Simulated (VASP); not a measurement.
# MgO (P6_3mc) in VASP: further runs

Runs on MgO. Level: r2SCAN. Tasks: single point.

Everything below comes from runs of VASP 6.6.1. Logs are shortened: lines on timing, memory, paths and dates and some standing lists are left out, and cuts for length are marked.

## (1) The cell of the first run

Symmetry: P6_3mc, No. 186, hexagonal system. Conventional cell: a = 3.288 Å, b = 3.288 Å, c = 5.034 Å, α = 90.00°, β = 90.00°, γ = 120.00°. Within 2.6 Å of Mg (site symmetry 3m) lie 4 O at 1.97 to 1.99 Å. Within 2.6 Å of O (site symmetry 3m) lie 4 Mg at 1.97 to 1.99 Å.

## (2) Single point, r2SCAN

Input file POSCAR:

```
MgO
1.0
    3.2882172536      0.0000000000      0.0000000000
   -1.6441086268      2.8476796748      0.0000000000
    0.0000000000      0.0000000000      5.0343661375
Mg O
2 2
Direct
    0.3333333333      0.6666666667     -0.0098385294
    0.6666666667      0.3333333333      0.4901614706
    0.3333333333      0.6666666667      0.3848385294
    0.6666666667      0.3333333333      0.8848385294
```

Input file INCAR.step1:

```
PREC     = Accurate       # precision mode
ENCUT    = 660            # plane-wave cutoff, eV
ISMEAR   = 1              # smearing method
SIGMA    = 0.05           # smearing width, eV
LREAL    = False          # projectors in reciprocal space
LASPH    = True           # aspherical terms in the spheres
NELM     = 120            # most SCF steps
NBANDS   = 16             # bands
GGA      = PE             # functional
ALGO     = Normal         # electronic algorithm
EDIFF    = 1E-5           # SCF threshold, eV
LWAVE    = True           # write WAVECAR
LCHARG   = False          # write CHGCAR
GGA_COMPAT= False
```

Input file INCAR.step2:

```
PREC     = Accurate       # precision mode
ENCUT    = 660            # plane-wave cutoff, eV
EDIFF    = 1E-6           # SCF threshold, eV
ISMEAR   = 1              # smearing method
SIGMA    = 0.05           # smearing width, eV
LREAL    = False          # projectors in reciprocal space
LASPH    = True           # aspherical terms in the spheres
NELM     = 120            # most SCF steps
ALGO     = Normal         # electronic algorithm
ISIF     = 2              # what is computed and relaxed
LWAVE    = False          # write WAVECAR
LCHARG   = False          # write CHGCAR
METAGGA  = R2SCAN         # meta-GGA
LMIXTAU  = True         
NBANDS   = 16             # bands
ISTART   = 1            
GGA_COMPAT= False
```

Input file KPOINTS:

```
regular mesh
0
Gamma
  6 6 4
```

Potentials or basis: VASP PAW PBE potentials, release 64 (Mg, O).

The run is started by

```sh
cat potpaw_PBE.64/Mg/POTCAR potpaw_PBE.64/O/POTCAR > POTCAR
cp INCAR.step1 INCAR
mpirun -np 1 vasp_std > vasp.out
cp INCAR.step2 INCAR
mpirun -np 1 vasp_std > vasp.out
```

OUTCAR:

```text
PREC = Accurate
   ENCUT = 660
   EDIFF = 1E-6
   ISMEAR = 1
   LREAL = False
   LASPH = True
   NELM = 120
   ISIF = 2
   METAGGA = R2SCAN
   ISTART = 1

 ion  position               nearest neighbor table
   1  0.333  0.667  0.990-   4 1.97   4 1.97   4 1.97   3 1.99   2 3.15   2 3.15   2 3.15   2 3.15
                             2 3.15   2 3.15
   2  0.667  0.333  0.490-   3 1.97   3 1.97   3 1.97   4 1.99   1 3.15   1 3.15   1 3.15   1 3.15
                             1 3.15   1 3.15
   3  0.333  0.667  0.385-   2 1.97   2 1.97   2 1.97   1 1.99
   4  0.667  0.333  0.885-   1 1.97   1 1.97   1 1.97   2 1.99

  LATTYP: Found a hexagonal cell.
 ALAT       =     3.2882172536
 C/A-ratio  =     1.5310320910

  Lattice vectors:

 A1 = (   3.2882172536,   0.0000000000,   0.0000000000)
 A2 = (  -1.6441086268,   2.8476796748,   0.0000000000)
 A3 = (   0.0000000000,   0.0000000000,   5.0343661375)

Analysis of symmetry for initial positions (statically):
=====================================================================
 Subroutine PRICEL returns:
 Original cell was already a primitive cell.

 Routine SETGRP: Setting up the symmetry group for a
 hexagonal supercell.

 Subroutine GETGRP returns: Found 12 space group operations
 (whereof  6 operations were pure point group operations)
 out of a pool of 24 trial point group operations.

The static configuration has the point symmetry C_3v.
 The point group associated with its full space group is C_6v.

Analysis of symmetry for dynamics (positions and initial velocities):
=====================================================================
 Subroutine PRICEL returns:
 Original cell was already a primitive cell.

 Routine SETGRP: Setting up the symmetry group for a
 hexagonal supercell.

 Subroutine GETGRP returns: Found 12 space group operations
 (whereof  6 operations were pure point group operations)
 out of a pool of 24 trial point group operations.

The dynamic configuration has the point symmetry C_3v.
 The point group associated with its full space group is C_6v.

 Subroutine INISYM returns: Found 12 space group operations
 (whereof  6 operations are pure point group operations),
 and found     1 'primitive' translations

----------------------------------------------------------------------------------------

                                     Primitive cell

  volume of cell :      47.1407

  direct lattice vectors                    reciprocal lattice vectors
     3.288217254  0.000000000  0.000000000     0.304116159  0.175581546  0.000000000
    -1.644108627  2.847679675  0.000000000     0.000000000  0.351163092  0.000000000
     0.000000000  0.000000000  5.034366138     0.000000000  0.000000000  0.198634738

  length of vectors
     3.288217254  3.288217254  5.034366138     0.351163092  0.351163092  0.198634738

  position of ions in fractional coordinates (direct lattice)
     0.333333333  0.666666667  0.990161471
     0.666666667  0.333333333  0.490161471
     0.333333333  0.666666667  0.384838529
     0.666666667  0.333333333  0.884838529

  ion indices of the primitive-cell ions
   primitive index   ion index
                 1           1
                 2           2
                 3           3
                 4           4

----------------------------------------------------------------------------------------

 KPOINTS: regular mesh

Automatic generation of k-mesh.
 Grid dimensions read from file:
 generate k-points for:    6    6    4

 Generating k-lattice:

  Cartesian coordinates                     Fractional coordinates (reciprocal lattice)
     0.050686026  0.029263591  0.000000000     0.166666667 -0.000000000  0.000000000
     0.000000000  0.058527182  0.000000000     0.000000000  0.166666667  0.000000000
     0.000000000  0.000000000  0.049658685     0.000000000  0.000000000  0.250000000

  Length of vectors
     0.058527182  0.058527182  0.049658685

  Shift w.r.t. Gamma in fractional coordinates (k-lattice)
     0.000000000  0.000000000  0.000000000

 Subroutine IBZKPT returns following result:
 ===========================================

 Found     21 irreducible k-points:

 Following reciprocal coordinates:
            Coordinates               Weight
  0.000000  0.000000  0.000000      1.000000
  0.166667  0.000000  0.000000      6.000000
  0.333333  0.000000  0.000000      6.000000
  0.500000  0.000000  0.000000      3.000000
  0.166667  0.166667  0.000000      6.000000
  0.333333  0.166667  0.000000     12.000000
[... 13 lines left out ...]
  0.333333  0.166667  0.500000     12.000000
  0.333333  0.333333  0.500000      2.000000
   k-points           NKPTS =     21   k-points in BZ     NKDIM =     21   number of bands    NBANDS=     16
   number of dos      NEDOS =    301   number of ions     NIONS =      4
   total plane-waves  NPLWV =  32928
   dimension x,y,z NGX =    28 NGY =   28 NGZ =   42
   dimension x,y,z NGXF=    56 NGYF=   56 NGZF=   84
   ions per type =               2   2
   NGX,Y,Z   is equivalent  to a cutoff of  14.16, 14.16, 13.87 a.u.
   NGXF,Y,Z  is equivalent  to a cutoff of  28.31, 28.31, 27.74 a.u.
 SYSTEM =  unknown system
   PREC   = accura    normal or accurate (medium, high low for compatibility)
   ISTART =      1    job   : 0-new  1-cont  2-samecut
   ICHARG =      0    charge: 1-file 2-atom 10-const
   ISPIN  =      1    spin polarized calculation?
   LNONCOLLINEAR =      F non collinear calculations
   LSORBIT =      F    spin-orbit coupling
   LASPH  =      T    aspherical Exc in radial PAW
   ENCUT  =  660.0 eV  48.51 Ry    6.96 a.u.   6.89  6.89 10.55*2*pi/ulx,y,z
   NELM   =    120;   NELMIN=  2; NELMDL=  0     # of ELM steps
   EDIFF  = 0.1E-05   stopping-criterion for ELM
   LREAL  =      F    real-space projection
   EDIFFG = 0.1E-04   stopping-criterion for IOM
   NSW    =      0    number of steps for IOM
   IBRION =     -1    ionic relax: 0-MD 1-quasi-New 2-CG
   NFREE  =      0    steps in history (QN), initial steepest desc. (CG)
   ISIF   =      2    stress and relaxation
   ISYM   =      2    0-nonsym 1-usesym 2-fastsym
   POTIM  = 0.5000    time-step for ionic-motion
   TEBEG  =    0.0;   TEEND  =   0.0 temperature during run
   PSTRESS=    0.0 pullay stress
   NELECT =      16.0000    total number of electrons
   NUPDOWN=      -1.0000    fix difference up-down
   EMIN   =  10.00;   EMAX   =-10.00  energy-range for DOS
   EFERMI =   0.00;   METHOD = LEGACY
   ISMEAR =     1;   SIGMA  =   0.05  broadening in eV -4-tet -1-fermi 0-gaus
   EFERMI_NEDOS =   21; number of points for ismear=-14 and -15
   IALGO  =     38    algorithm
   IMIX   =      4    mixing-type and parameters
     AMIX     =   0.40;   BMIX     =  1.00
     AMIX_MAG =   1.60;   BMIX_MAG =  1.00
  volume/ion in A,a.u.               =      11.79        79.53
  Fermi-wavevector in a.u.,A,eV,Ry     =   1.141956  2.157984 17.742859  1.304063
  Thomas-Fermi vector in A             =   2.278655
   LORBIT       =      0    0 simple, 1 ext, 2 COOP (PROOUT), +10 PAW based schemes
   METAGGA = R2SCAN    functional components
   LHFCALC =     F    Hartree Fock is set to
   AEXX    =    0.0000 exact exchange contribution
   IVDW    =     0    specifies the selected vdW correction
   LEPSILON=     F    determine dielectric tensor
   LRPA    =     F    only Hartree local field effects (RPA)
 non-spin polarized calculation
 Methfessel and Paxton  Order N= 1 SIGMA  =   0.05
  energy-cutoff  :      660.00
  volume of cell :       47.14
 maximum number of plane-waves:      1830
 NGX is ok and might be reduce to    28

 number of electron      15.9999996 magnetization

 Free energy of the ion-electron system (eV)
  ---------------------------------------------------
  ext. energy  EPLUGINS =         0.00000000
  ---------------------------------------------------
  free energy    TOTEN  =       -31.86728339 eV

  energy without entropy =      -31.86730740  energy(sigma->0) =      -31.86729139

 E-fermi :   0.7123     XC(G=0): -10.2035

 val. band max:        0.6708157338   @ k =   0.0000   0.0000   0.0000
 cond. band min:       4.8806003279   @ k =   0.0000   0.0000   0.0000
 fundamental gap:      4.2097845941
 Fermi energy:         0.7123050517

 k-point     1 :       0.0000    0.0000    0.0000
  band No.  band energies     occupation
      1     -16.4811      2.00000
      2     -15.7201      2.00000
      3      -2.5723      2.00000
      4      -0.0185      2.00000
      5      -0.0185      2.00000
      6       0.2949      2.00000
[... 8 lines left out ...]
     15      18.4108      0.00000
     16      18.4108      0.00000

 k-point     2 :       0.1667    0.0000    0.0000
  band No.  band energies     occupation
      1     -16.3499      2.00000
      2     -15.6756      2.00000
      3      -2.3052      2.00000
      4      -0.6901      2.00000
      5      -0.3396      2.00000
      6      -0.1834      2.00000
[... 8 lines left out ...]
     15      17.4491      0.00000
     16      17.7070      0.00000

 k-point     3 :       0.3333    0.0000    0.0000
  band No.  band energies     occupation
      1     -16.0504      2.00000
      2     -15.6115      2.00000
      3      -1.8911      2.00000
      4      -1.6073      2.00000
      5      -1.1331      2.00000
      6      -0.4429      2.00000
[... 8 lines left out ...]
     15      16.3084      0.00000
     16      17.5436      0.00000

 k-point     4 :       0.5000    0.0000    0.0000
  band No.  band energies     occupation
      1     -15.8535      2.00000
      2     -15.6199      2.00000
      3      -2.3718      2.00000
      4      -1.4963      2.00000
      5      -1.0367      2.00000
      6      -0.5559      2.00000
[... 8 lines left out ...]
     15      16.0185      0.00000
     16      17.9310      0.00000
[... 267 lines left out ...]
 k-point    19 :       0.1667    0.1667    0.5000
  band No.  band energies     occupation
      1     -15.8787      2.00000
      2     -15.8787      2.00000
      3      -1.8542      2.00000
      4      -1.8542      2.00000
      5      -0.3466      2.00000
      6      -0.3466      2.00000
[... 8 lines left out ...]
     15      16.9566      0.00000
     16      16.9566      0.00000

 k-point    20 :       0.3333    0.1667    0.5000
  band No.  band energies     occupation
      1     -15.7312      2.00000
      2     -15.7312      2.00000
      3      -2.1707      2.00000
      4      -2.1707      2.00000
      5      -0.7415      2.00000
      6      -0.7415      2.00000
[... 8 lines left out ...]
     15      17.1818      0.00000
     16      17.1818      0.00000

 k-point    21 :       0.3333    0.3333    0.5000
  band No.  band energies     occupation
      1     -15.6822      2.00000
      2     -15.6822      2.00000
      3      -1.8722      2.00000
      4      -1.8722      2.00000
      5      -1.4028      2.00000
      6      -1.4028      2.00000
[... 8 lines left out ...]
     15      17.5904      0.00000
     16      17.5904      0.00000

------------------------ aborting loop because EDIFF is reached ----------------------------------------

  FORCE on cell =-STRESS in cart. coord.  units (eV):
  Direction    XX          YY          ZZ          XY          YZ          ZX
  --------------------------------------------------------------------------------------
  -------------------------------------------------------------------------------------
  Total       -0.2334733     -0.2334733     -0.2161360      0.0000000      0.0000000     -0.0000000
  in kB       -7.9350813     -7.9350813     -7.3458350      0.0000000      0.0000000     -0.0000000
  external PRESSURE =      -7.7386659 kB  Pullay stress =       0.0000000 kB

 VOLUME and BASIS-vectors are now :
 -----------------------------------------------------------------------------
  energy-cutoff  :      660.00
  volume of cell :       47.14
      direct lattice vectors                 reciprocal lattice vectors
     3.288217254  0.000000000  0.000000000     0.304116159  0.175581546  0.000000000
    -1.644108627  2.847679675  0.000000000     0.000000000  0.351163092  0.000000000
     0.000000000  0.000000000  5.034366138     0.000000000  0.000000000  0.198634738

 POSITION                                       TOTAL-FORCE (eV/Angst)
 -----------------------------------------------------------------------------------
     -0.00000      1.89845      4.98484         0.000000      0.000000      0.003353
      1.64411      0.94923      2.46765        -0.000000      0.000000      0.003353
     -0.00000      1.89845      1.93742        -0.000000     -0.000000     -0.003353
      1.64411      0.94923      4.45460         0.000000      0.000000     -0.003353
 -----------------------------------------------------------------------------------
    total drift:                               -0.000000      0.000000      0.018719

  FREE ENERGIE OF THE ION-ELECTRON SYSTEM (eV)
  ---------------------------------------------------
  free  energy   TOTEN  =       -31.8672833919 eV

  energy  without entropy=      -31.8673073989  energy(sigma->0) =      -31.86729139
```

It took 64 s on 1 thread of Intel Xeon 8259CL, shared host; peak memory 0.19 GiB.

What came out:

```
Free energy            : -31.8673 eV
Pressure               : -0.8 GPa
Largest force          : 0.003 eV/Å
Band gap on the k mesh : 4.21 eV
```

Forces in eV/Å, atoms in the order of the input:
```
Mg   0.000  0.000  0.003
Mg   0.000  0.000  0.003
O    0.000  0.000 -0.003
O    0.000  0.000 -0.003
```

Levels at points of the mesh, in eV from the valence-band top:
| k point | band 6 | band 7 | band 8 | band 9 | band 10 | band 11 |
| --- | --- | --- | --- | --- | --- | --- |
| (0.00, 0.00, 0.00) | -0.38 | -0.38 | 0.00 | 4.21 | 9.44 | 11.17 |
| (0.50, 0.00, 0.00) | -1.23 | -0.78 | -0.47 | 8.59 | 8.84 | 10.13 |
| (0.00, 0.00, 0.50) | -0.54 | -0.54 | -0.54 | 6.72 | 6.72 | 14.19 |
| (0.50, 0.00, 0.50) | -0.87 | -0.70 | -0.70 | 8.15 | 8.15 | 11.81 |

Caveat: the structure was generated, so it needn't be the stable form of MgO; the PAW data sets were made with another functional, which shifts forces and pressure a little.

(Part 1 of 2 ends here.)
